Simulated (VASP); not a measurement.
# Hg (P6/mmm) in VASP: further runs, part 2 of 2

VASP 6.6.1.

### 3 Relaxation of shape and atoms at fixed volume, PBE+D3(BJ) (24.16 Å³/atom)

This run uses another cell than the first one, of 24.16 Å³/atom.

File INCAR:

```
SYSTEM = Hg
PREC = Accurate ; ENCUT = 600
EDIFF = 1E-6 ; ISMEAR = 0
SIGMA = 0.1 ; LREAL = .False.
LASPH = .True. ; NELM = 60
ALGO = Fast ; ISIF = 4
LWAVE = .False. ; LCHARG = .False.
GGA = PE ; IVDW = 12
IBRION = 2 ; NSW = 50
EDIFFG = -0.01
```

File KPOINTS:

```
regular mesh
0
Gamma
  9 9 14
  0 0 0
```

File POSCAR:

```
Hg
1.0
    5.2174147398      0.0000000000      0.0000000000
   -2.6087073699      4.5184137067      0.0000000000
    0.0000000000      0.0000000000      3.0748284487
Hg
3
Direct
    0.3333333333      0.6666666667      0.5000000000
    0.0000000000      0.0000000000      0.0000000000
    0.6666666667      0.3333333333      0.5000000000
```

Potentials or basis: VASP PAW PBE potentials, release 64 (Hg).

Run with:

```bash
$ cat potpaw_PBE.64/Hg/POTCAR > POTCAR
$ mpirun -np 1 vasp_std > vasp.out
```

OUTCAR:

```text
SYSTEM = Hg
   PREC = Accurate
   ENCUT = 600
   EDIFF = 1E-6
   ISMEAR = 0
   LREAL = .False.
   LASPH = .True.
   NELM = 60
   ISIF = 4
   GGA = PE
   IVDW = 12
   IBRION = 2
   NSW = 50
   EDIFFG = -0.01
 IVDW          = 12

 ion  position               nearest neighbor table
   1  0.333  0.667  0.500-   3 3.01   3 3.01   3 3.01   2 3.38   2 3.38   2 3.38   2 3.38   2 3.38
                             2 3.38
   2  0.000  0.000  0.000-   1 3.38   3 3.38   1 3.38   3 3.38   1 3.38   1 3.38   3 3.38   3 3.38
                             3 3.38   3 3.38   1 3.38   1 3.38
   3  0.667  0.333  0.500-   1 3.01   1 3.01   1 3.01   2 3.38   2 3.38   2 3.38   2 3.38   2 3.38
                             2 3.38

  LATTYP: Found a hexagonal cell.
 ALAT       =     5.2174147398
 C/A-ratio  =     0.5893394721

  Lattice vectors:

 A1 = (   5.2174147398,   0.0000000000,   0.0000000000)
 A2 = (  -2.6087073699,   4.5184137067,   0.0000000000)
 A3 = (   0.0000000000,   0.0000000000,   3.0748284487)

Analysis of symmetry for initial positions (statically):
=====================================================================
 Subroutine PRICEL returns:
 Original cell was already a primitive cell.

 Routine SETGRP: Setting up the symmetry group for a
 hexagonal supercell.

 Subroutine GETGRP returns: Found 24 space group operations
 (whereof 24 operations were pure point group operations)
 out of a pool of 24 trial point group operations.

The static configuration has the point symmetry D_6h.

Analysis of symmetry for dynamics (positions and initial velocities):
=====================================================================
 Subroutine PRICEL returns:
 Original cell was already a primitive cell.

 Routine SETGRP: Setting up the symmetry group for a
 hexagonal supercell.

 Subroutine GETGRP returns: Found 24 space group operations
 (whereof 24 operations were pure point group operations)
 out of a pool of 24 trial point group operations.

The dynamic configuration has the point symmetry D_6h.

 Subroutine INISYM returns: Found 24 space group operations
 (whereof 24 operations are pure point group operations),
 and found     1 'primitive' translations

----------------------------------------------------------------------------------------

                                     Primitive cell

  volume of cell :      72.4874

  direct lattice vectors                    reciprocal lattice vectors
     5.217414740  0.000000000  0.000000000     0.191665806  0.110658305  0.000000000
    -2.608707370  4.518413707  0.000000000     0.000000000  0.221316609  0.000000000
     0.000000000  0.000000000  3.074828449     0.000000000  0.000000000  0.325221396

  length of vectors
     5.217414740  5.217414740  3.074828449     0.221316609  0.221316609  0.325221396

  position of ions in fractional coordinates (direct lattice)
     0.333333333  0.666666667  0.500000000
     0.000000000  0.000000000  0.000000000
     0.666666667  0.333333333  0.500000000

  ion indices of the primitive-cell ions
   primitive index   ion index
                 1           1
                 2           2
                 3           3

----------------------------------------------------------------------------------------

 KPOINTS: regular mesh

Automatic generation of k-mesh.
 Grid dimensions read from file:
 generate k-points for:    9    9   14

 Generating k-lattice:

  Cartesian coordinates                     Fractional coordinates (reciprocal lattice)
     0.021296201  0.012295367  0.000000000     0.111111111 -0.000000000  0.000000000
     0.000000000  0.024590734  0.000000000     0.000000000  0.111111111  0.000000000
     0.000000000  0.000000000  0.023230100     0.000000000  0.000000000  0.071428571

  Length of vectors
     0.024590734  0.024590734  0.023230100

  Shift w.r.t. Gamma in fractional coordinates (k-lattice)
     0.000000000  0.000000000  0.000000000

 Subroutine IBZKPT returns following result:
 ===========================================

 Found     96 irreducible k-points:

 Following reciprocal coordinates:
            Coordinates               Weight
  0.000000  0.000000  0.000000      1.000000
  0.111111  0.000000  0.000000      6.000000
  0.222222  0.000000  0.000000      6.000000
  0.333333  0.000000  0.000000      6.000000
  0.444444  0.000000  0.000000      6.000000
  0.111111  0.111111  0.000000      6.000000
[... 16 lines left out ...]
  0.333333  0.222222  0.071429     24.000000
  0.333333  0.333333  0.071429      4.000000
 [... further k-points ...]
   k-points           NKPTS =     96   k-points in BZ     NKDIM =     96   number of bands    NBANDS=     22
   number of dos      NEDOS =    301   number of ions     NIONS =      3
   total plane-waves  NPLWV =  49392
   dimension x,y,z NGX =    42 NGY =   42 NGZ =   28
   dimension x,y,z NGXF=    84 NGYF=   84 NGZF=   56
   ions per type =               3
   NGX,Y,Z   is equivalent  to a cutoff of  13.38, 13.38, 15.14 a.u.
   NGXF,Y,Z  is equivalent  to a cutoff of  26.77, 26.77, 30.28 a.u.
 SYSTEM =  Hg
   PREC   = accura    normal or accurate (medium, high low for compatibility)
   ISTART =      0    job   : 0-new  1-cont  2-samecut
   ICHARG =      2    charge: 1-file 2-atom 10-const
   ISPIN  =      1    spin polarized calculation?
   LNONCOLLINEAR =      F non collinear calculations
   LSORBIT =      F    spin-orbit coupling
   LASPH  =      T    aspherical Exc in radial PAW
   ENCUT  =  600.0 eV  44.10 Ry    6.64 a.u.  10.42 10.42  6.14*2*pi/ulx,y,z
   NELM   =     60;   NELMIN=  2; NELMDL= -5     # of ELM steps
   EDIFF  = 0.1E-05   stopping-criterion for ELM
   LREAL  =      F    real-space projection
   EDIFFG = -.1E-01   stopping-criterion for IOM
   NSW    =     50    number of steps for IOM
   IBRION =      2    ionic relax: 0-MD 1-quasi-New 2-CG
   NFREE  =      1    steps in history (QN), initial steepest desc. (CG)
   ISIF   =      4    stress and relaxation
   ISYM   =      2    0-nonsym 1-usesym 2-fastsym
   POTIM  = 0.5000    time-step for ionic-motion
   TEBEG  =    0.0;   TEEND  =   0.0 temperature during run
   PSTRESS=    0.0 pullay stress
   NELECT =      36.0000    total number of electrons
   NUPDOWN=      -1.0000    fix difference up-down
   EMIN   =  10.00;   EMAX   =-10.00  energy-range for DOS
   EFERMI =   0.00;   METHOD = LEGACY
   ISMEAR =     0;   SIGMA  =   0.10  broadening in eV -4-tet -1-fermi 0-gaus
   EFERMI_NEDOS =   21; number of points for ismear=-14 and -15
   IALGO  =     68    algorithm
   IMIX   =      4    mixing-type and parameters
     AMIX     =   0.40;   BMIX     =  1.00
     AMIX_MAG =   1.60;   BMIX_MAG =  1.00
  volume/ion in A,a.u.               =      24.16       163.06
  Fermi-wavevector in a.u.,A,eV,Ry     =   1.296447  2.449930 22.868346  1.680776
  Thomas-Fermi vector in A             =   2.427903
   LORBIT       =      0    0 simple, 1 ext, 2 COOP (PROOUT), +10 PAW based schemes
   GGA     = PE    functional components
   LHFCALC =     F    Hartree Fock is set to
   AEXX    =    0.0000 exact exchange contribution
   IVDW    =    12    specifies the selected vdW correction
   LEPSILON=     F    determine dielectric tensor
   LRPA    =     F    only Hartree local field effects (RPA)
 conjugate gradient relaxation of ions
 non-spin polarized calculation
 RMM-DIIS sequential band-by-band and
 Gauss-broadening in eV      SIGMA  =   0.10
  energy-cutoff  :      600.00
  volume of cell :       72.49
 maximum number of plane-waves:      2460
 NGX is ok and might be reduce to    42

--------------------------------------- Ionic step        1  -------------------------------------------

 number of electron      35.9999997 magnetization

 Free energy of the ion-electron system (eV)
  ---------------------------------------------------
  ext. energy  EPLUGINS =         0.00000000
  ---------------------------------------------------
  free energy    TOTEN  =        -0.34533592 eV

  energy without entropy =       -0.34259435  energy(sigma->0) =       -0.34396514

------------------------ aborting loop because EDIFF is reached ----------------------------------------

 Edisp (eV)   -1.30129

 E8    (eV) :    -0.5899
[... 73 lines left out ...]
--------------------------------------- Ionic step        3  -------------------------------------------

 number of electron      35.9999996 magnetization

 Free energy of the ion-electron system (eV)
  ---------------------------------------------------
  ext. energy  EPLUGINS =         0.00000000
  ---------------------------------------------------
  free energy    TOTEN  =        -0.34545989 eV

  energy without entropy =       -0.34273483  energy(sigma->0) =       -0.34409736

 E-fermi :   2.5097     XC(G=0): -10.7223

 val. band max:        2.4853751933   @ k =   0.2222   0.2222   0.4286
 cond. band min:       2.5406892950   @ k =   0.2222   0.0000   0.0714
 fundamental gap:      0.0553141018
 Fermi energy:         2.5096679559

 k-point     1 :       0.0000    0.0000    0.0000
  band No.  band energies     occupation
      1      -6.3128      2.00000
      2      -5.3520      2.00000
      3      -4.8159      2.00000
      4      -4.6087      2.00000
      5      -4.4329      2.00000
      6      -4.4329      2.00000
[... 589 lines left out ...]
     21       6.5203      0.00000
     22      12.8772      0.00000

 [... further k-points ...]

------------------------ aborting loop because EDIFF is reached ----------------------------------------

 Edisp (eV)   -1.30125

 E8    (eV) :    -0.5898
[... 26 lines left out ...]
  FREE ENERGIE OF THE ION-ELECTRON SYSTEM (eV)
  ---------------------------------------------------
  free  energy   TOTEN  =        -1.6467136457 eV

  energy  without entropy=       -1.6439885840  energy(sigma->0) =       -1.64535111

 reached required accuracy - stopping structural energy minimisation
```

OSZICAR:

```text
N       E                     dE             d eps       ncg     rms          rms(c)
DAV:   1     0.319288552810E+03    0.31929E+03   -0.20418E+04  4224   0.178E+03
DAV:   2     0.949906422531E+01   -0.30979E+03   -0.29696E+03  4320   0.426E+02
DAV:   3    -0.392967870898E+00   -0.98920E+01   -0.98090E+01  4764   0.825E+01
[... 17 lines left out ...]
DAV:   1    -0.347352422617E+00   -0.19648E-02   -0.98847E-02  4554   0.238E+00    0.200E-01
RMM:   2    -0.346096382841E+00    0.12560E-02   -0.82718E-04  4224   0.233E-01    0.111E-01
RMM:   3    -0.345454260022E+00    0.64212E-03   -0.90640E-04  4224   0.209E-01    0.302E-02
RMM:   4    -0.345459043555E+00   -0.47835E-05   -0.43718E-05  4224   0.480E-02    0.197E-02
RMM:   5    -0.345459889950E+00   -0.84639E-06   -0.46765E-06  2818   0.124E-02
   3 F= -.16467136E+01 E0= -.16453511E+01  d E =-.842077E-04
```

CONTCAR:

```text
Hg
   1.00000000000000
     5.2098866379964113    0.0000000000000000    0.0000000000000000
    -2.6049433189982056    4.5118941792896949   -0.0000000000000000
     0.0000000000000000    0.0000000000000000    3.0837209052764769
  Hg
     3
Direct
     0.3333333332999970    0.6666666667000030    0.5000000000000000
     0.0000000000000000    0.0000000000000000    0.0000000000000000
     0.6666666667000030    0.3333333332999970    0.5000000000000000

  0.00000000E+00  0.00000000E+00  0.00000000E+00
  0.00000000E+00  0.00000000E+00  0.00000000E+00
  0.00000000E+00  0.00000000E+00  0.00000000E+00
```

Wall time 2.7 min (1 thread of Intel Xeon 6975P-C (Granite Rapids), shared host); peak memory 0.32 GiB.

Results:

* Free energy: -1.6467 eV
* Energy gained by relaxing: 0.0 meV/atom
* Ionic steps: 3
* Pressure after relaxing: 2.4 GPa
* Band gap on the k mesh: zero (bands 18 and 19 overlap by 4.27 eV)
* Dispersion energy per atom: -0.434 eV

Final structure:
```cif
data_structure
_symmetry_space_group_name_H-M 'P 1'
_symmetry_Int_Tables_number 1
_cell_length_a 5.2099
_cell_length_b 5.2099
_cell_length_c 3.0837
_cell_angle_alpha 90.000
_cell_angle_beta 90.000
_cell_angle_gamma 120.000
_cell_volume 72.49
loop_
_atom_site_label
_atom_site_type_symbol
_atom_site_fract_x
_atom_site_fract_y
_atom_site_fract_z
_atom_site_occupancy
Hg1 Hg 0.33333 0.66667 0.50000 1
Hg2 Hg 0.00000 0.00000 0.00000 1
Hg3 Hg 0.66667 0.33333 0.50000 1
```

Caveat: spin-orbit coupling is left out, which moves the levels of the heavy elements.

### 4 Relaxation of shape and atoms at fixed volume, PBE+D3(BJ) (24.93 Å³/atom)

This run uses another cell than the first one, of 24.93 Å³/atom.

File INCAR:

```
SYSTEM = Hg
  ALGO = Fast
  EDIFF = 1E-6
  EDIFFG = -0.01
  ENCUT = 600
  GGA = PE
  IBRION = 2
  ISIF = 4
  ISMEAR = 0
  IVDW = 12
  LASPH = .TRUE.
  LCHARG = .FALSE.
  LREAL = .FALSE.
  LWAVE = .FALSE.
  NELM = 100
  NSW = 50
  PREC = Accurate
  SIGMA = 0.1
```

File KPOINTS:

```
k-points
0
G
  9 9 14
  0 0 0
```

File POSCAR:

```
Hg
1.0
    5.2723389312      0.0000000000      0.0000000000
   -2.6361694656      4.5659794517      0.0000000000
    0.0000000000      0.0000000000      3.1071974427
Hg
3
Direct
    0.3333333333      0.6666666667      0.5000000000
    0.0000000000      0.0000000000      0.0000000000
    0.6666666667      0.3333333333      0.5000000000
```

Run with:

```bash
$ cat potpaw_PBE.64/Hg/POTCAR > POTCAR
$ mpirun -np 1 vasp_std > vasp.out
```

Run time: 72 s. Hardware: 1 thread of Intel Xeon 6975P-C (Granite Rapids), shared host; peak memory 0.32 GiB.

The run converged. Its results:

```
Free energy                : -1.6730 eV
Pressure after relaxing    : 1.2 GPa
Band gap on the k mesh     : zero (bands 18 and 19 overlap by 3.93 eV)
Dispersion energy per atom : -0.420 eV
```

Stress tensor (GPa, compression positive):
```
1.21 0.00 0.00
0.00 1.21 0.00
0.00 0.00 1.29
```

Final structure:
```xyz
3
Lattice="5.2723 0.0000 0.0000 -2.6362 4.5660 0.0000 0.0000 0.0000 3.1072" Properties=species:S:1:pos:R:3 pbc="T T T"
Hg    0.0000    3.0440    1.5536
Hg    0.0000    0.0000    0.0000
Hg    2.6362    1.5220    1.5536
```

Levels at points of the mesh, in eV from the Fermi level:
```
           k point  band 14  band 15  band 16  band 17  band 18  band 19  band 20  band 21  band 22
(0.00, 0.00, 0.00)    -6.25    -5.72    -5.72    -1.14    -0.73     1.90     1.90     1.96     1.96
(0.00, 0.00, 0.50)    -5.84    -5.42    -3.17    -2.78     2.76     3.42     3.47     3.80     4.25
```

Caveat: spin-orbit coupling is left out, which moves the levels of the heavy elements.

### 5 Summary

| cell | gap on the mesh (eV) | pressure (GPa) |
| --- | --- | --- |
| relaxed from a = 5.161, b = 5.161, c = 3.042 Å, angles 90.0, 90.0, 120.0°, 3 atoms | none | 3.7 |
| relaxed from a = 5.217, b = 5.217, c = 3.075 Å, angles 90.0, 90.0, 120.0°, 3 atoms | none | 2.4 |
| relaxed from a = 5.272, b = 5.272, c = 3.107 Å, angles 90.0, 90.0, 120.0°, 3 atoms | none | 1.2 |

Alike in all rows: task relaxation of shape and atoms at fixed volume; level PBE+D3(BJ); potentials or basis VASP PAW PBE potentials, release 64 (Hg); no spin polarisation; k mesh 9 × 9 × 14; cutoff (eV) 600; smearing gaussian 0.1 eV.

Caveats: spin-orbit coupling is left out, which moves the levels of the heavy elements.

Total energies depend on the potentials used, so only differences within one code and one set of settings carry meaning.

The gap in the log of VASP goes by the Fermi energy; the results here count the filled bands.